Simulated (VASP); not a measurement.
Wanted: the native input for a VASP 6.6.1 run.

| Quantity | Value |
| --- | --- |
| Task | single point |
| Functional | r2SCAN |
| Potentials or basis | VASP PAW PBE potentials, release 64 (Si, O) |
| Cutoff | 580 eV |
| k mesh | 1 × 1 × 1, shifted |
| Occupations | fermi-dirac, width 0.05 eV |
| Spin | collinear spin |
| Dipole correction | no |
| Further INCAR settings | LREAL = Auto; ALGO = Normal; EDIFF = 1e-06; NBANDS = 232; ISYM = -1 |

The system is Si23O47 (a cell with a defect).

```
Si O
1.0
     8.38869    0.00000    0.00000
     0.00000    8.38869    0.00000
     0.00000    0.00000    8.03564
Si O
23 47
Direct
  0.00517 0.99473 0.99939
  0.00656 0.99357 0.33680
  0.99735 0.00284 0.66675
  0.00136 0.50218 0.00170
  0.00167 0.50132 0.33391
  0.99989 0.49882 0.66766
  0.49819 0.99893 0.00172
  0.49922 0.99887 0.33392
  0.50073 0.00001 0.66762
  0.48138 0.51848 0.98640
  0.50048 0.49999 0.64787
  0.25193 0.25119 0.17136
  0.25159 0.25108 0.49646
  0.25141 0.25000 0.83348
  0.25825 0.74176 0.16621
  0.25531 0.74540 0.49999
  0.24758 0.75270 0.83061
  0.77138 0.22892 0.17046
  0.74521 0.25532 0.50255
  0.74490 0.25562 0.83719
  0.74879 0.74786 0.17182
  0.74947 0.74875 0.49685
  0.75030 0.74856 0.83357
  0.15599 0.15341 0.00110
  0.14899 0.14720 0.33413
  0.15321 0.15296 0.66736
  0.15112 0.65393 0.99749
  0.15399 0.65179 0.33286
  0.14817 0.65460 0.66723
  0.65049 0.15936 0.00887
  0.65305 0.15592 0.32881
  0.65458 0.15035 0.67215
  0.65223 0.64730 0.00270
  0.66036 0.65646 0.33404
  0.65329 0.65408 0.66604
  0.35245 0.34810 0.00278
  0.34393 0.33907 0.33284
  0.34595 0.34696 0.66599
  0.34649 0.84887 0.99745
  0.34862 0.84618 0.33307
  0.34513 0.85271 0.66753
  0.84054 0.34972 0.00882
  0.84396 0.34760 0.32905
  0.85032 0.34554 0.67244
  0.84655 0.84417 0.00131
  0.85286 0.85131 0.33409
  0.84714 0.84699 0.66747
  0.09585 0.40213 0.16673
  0.09454 0.40099 0.50018
  0.09740 0.40247 0.83630
  0.10186 0.89847 0.16571
  0.09881 0.90116 0.50328
  0.09674 0.90315 0.83228
  0.60380 0.39459 0.51219
  0.59259 0.40712 0.83766
  0.59803 0.90358 0.16679
  0.59912 0.90584 0.50032
  0.59778 0.90317 0.83618
  0.40170 0.09433 0.16759
  0.40424 0.09656 0.50046
  0.40532 0.09889 0.83480
  0.40321 0.59794 0.15353
  0.39615 0.60238 0.50727
  0.39729 0.60269 0.82175
  0.91089 0.08937 0.16614
  0.90190 0.09833 0.50032
  0.90257 0.09749 0.83869
  0.90522 0.59857 0.16779
  0.90414 0.59601 0.50061
  0.90183 0.59513 0.83472
```

These files were run (other wordings do the same):

POSCAR

```
Si23O47
1.0
    8.3886930000      0.0000000000      0.0000000000
    0.0000000000      8.3886930000      0.0000000000
    0.0000000000      0.0000000000      8.0356430000
Si O
23 47
Direct
    0.0051730000      0.9947260000      0.9993880000
    0.0065640000      0.9935730000      0.3368010000
    0.9973520000      0.0028410000      0.6667510000
    0.0013580000      0.5021780000      0.0016960000
    0.0016650000      0.5013210000      0.3339070000
    0.9998890000      0.4988240000      0.6676560000
    0.4981930000      0.9989330000      0.0017170000
    0.4992200000      0.9988720000      0.3339200000
    0.5007270000      0.0000110000      0.6676200000
    0.4813780000      0.5184800000      0.9863950000
    0.5004750000      0.4999910000      0.6478740000
    0.2519280000      0.2511870000      0.1713640000
    0.2515920000      0.2510830000      0.4964570000
    0.2514140000      0.2499980000      0.8334770000
    0.2582540000      0.7417570000      0.1662070000
    0.2553100000      0.7453960000      0.4999920000
    0.2475830000      0.7526980000      0.8306150000
    0.7713790000      0.2289170000      0.1704630000
    0.7452070000      0.2553170000      0.5025460000
    0.7448990000      0.2556160000      0.8371890000
    0.7487920000      0.7478630000      0.1718160000
    0.7494670000      0.7487530000      0.4968500000
    0.7502950000      0.7485610000      0.8335750000
    0.1559940000      0.1534070000      0.0011010000
    0.1489880000      0.1472000000      0.3341340000
    0.1532100000      0.1529550000      0.6673580000
    0.1511190000      0.6539310000      0.9974870000
    0.1539940000      0.6517870000      0.3328600000
    0.1481730000      0.6545960000      0.6672340000
    0.6504910000      0.1593590000      0.0088740000
    0.6530530000      0.1559190000      0.3288060000
    0.6545800000      0.1503540000      0.6721480000
    0.6522310000      0.6472970000      0.0026990000
    0.6603550000      0.6564640000      0.3340430000
    0.6532940000      0.6540840000      0.6660430000
    0.3524510000      0.3480960000      0.0027760000
    0.3439280000      0.3390700000      0.3328400000
    0.3459470000      0.3469570000      0.6659850000
    0.3464930000      0.8488670000      0.9974480000
    0.3486170000      0.8461830000      0.3330720000
    0.3451300000      0.8527090000      0.6675350000
    0.8405370000      0.3497230000      0.0088240000
    0.8439630000      0.3476020000      0.3290520000
    0.8503170000      0.3455400000      0.6724400000
    0.8465470000      0.8441660000      0.0013060000
    0.8528640000      0.8513090000      0.3340850000
    0.8471390000      0.8469870000      0.6674700000
    0.0958510000      0.4021260000      0.1667320000
    0.0945420000      0.4009870000      0.5001800000
    0.0973980000      0.4024650000      0.8362990000
    0.1018610000      0.8984700000      0.1657090000
    0.0988120000      0.9011640000      0.5032790000
    0.0967390000      0.9031460000      0.8322830000
    0.6037960000      0.3945890000      0.5121950000
    0.5925850000      0.4071200000      0.8376620000
    0.5980320000      0.9035790000      0.1667880000
    0.5991160000      0.9058400000      0.5003190000
    0.5977790000      0.9031700000      0.8361850000
    0.4016980000      0.0943340000      0.1675860000
    0.4042380000      0.0965580000      0.5004580000
    0.4053190000      0.0988850000      0.8347960000
    0.4032130000      0.5979360000      0.1535320000
    0.3961480000      0.6023810000      0.5072730000
    0.3972930000      0.6026890000      0.8217480000
    0.9108880000      0.0893700000      0.1661450000
    0.9019020000      0.0983260000      0.5003160000
    0.9025720000      0.0974860000      0.8386930000
    0.9052170000      0.5985720000      0.1677900000
    0.9041360000      0.5960120000      0.5006130000
    0.9018310000      0.5951310000      0.8347220000
```

INCAR.step1

```
SYSTEM = Si23O47
PREC = Accurate
ENCUT = 580
ISMEAR = -1
SIGMA = 0.05
LREAL = Auto
LASPH = .TRUE.
NELM = 200
ISPIN = 2
MAGMOM = 0 0 0 0 0 0 0 0 0 0.286 0 0 0 0 0 0 0 0.286 0 0 0 0 0 0 0 0 0 0 0 0 0 0 0 0.286 0 0 0.286 0 0 0 0 0 0 0 0 0 0 0 0 0 0 0 0 0.286 0 0 0 0 0 0 0 0.286 0.286 0 0 0 0 0 0 0
NBANDS = 232
ISYM = -1
GGA = PE
ALGO = Normal
EDIFF = 1E-5
LWAVE = .TRUE.
LCHARG = .FALSE.
GGA_COMPAT = .FALSE.
KPAR = 1
```

INCAR.step2

```
SYSTEM = Si23O47
PREC = Accurate
ENCUT = 580
EDIFF = 1E-6
ISMEAR = -1
SIGMA = 0.05
LREAL = Auto
LASPH = .TRUE.
NELM = 200
ALGO = Normal
ISIF = 2
LWAVE = .FALSE.
LCHARG = .TRUE.
ISPIN = 2
MAGMOM = 0 0 0 0 0 0 0 0 0 0.286 0 0 0 0 0 0 0 0.286 0 0 0 0 0 0 0 0 0 0 0 0 0 0 0 0.286 0 0 0.286 0 0 0 0 0 0 0 0 0 0 0 0 0 0 0 0 0.286 0 0 0 0 0 0 0 0.286 0.286 0 0 0 0 0 0 0
LORBIT = 11
METAGGA = R2SCAN
LMIXTAU = .TRUE.
LELF = .TRUE.
LVHAR = .TRUE.
NBANDS = 232
ISYM = -1
ISTART = 1
GGA_COMPAT = .FALSE.
KPAR = 1
```

KPOINTS

```
explicit points
1
Reciprocal
  0.25000000   0.25000000   0.25000000 1
```

Potentials or basis: VASP PAW PBE potentials, release 64 (Si, O).

Launch:

```bash
$ cat potpaw_PBE.64/Si/POTCAR potpaw_PBE.64/O/POTCAR > POTCAR
$ cp INCAR.step1 INCAR
$ mpirun -np 4 vasp_std > vasp.out
$ cp INCAR.step2 INCAR
$ mpirun -np 4 vasp_std > vasp.out
```

It gave:

```json
{"Pressure": "-1.3 GPa", "Largest force": "0.279 eV/Å", "Net moment": "0.00 μB per cell", "Valence electrons inside the program's atomic spheres": "Si 1.43, 1.46, 1.42, 1.50, 1.44, 1.45, 1.51, 1.41 (each value once); O 5.25, 5.27, 5.26, 5.24, 5.23, 5.19, 5.28, 5.22, 5.21, 5.20, 5.30, 5.34 (each value once)"}
```

Caveat: the PAW data sets were made with another functional, which shifts forces and pressure a little.

Wall time 14 min on 4 MPI ranks on AMD EPYC 7R13 Processor (Zen 3), with other jobs on the host, peak memory 0.43 GiB a rank.
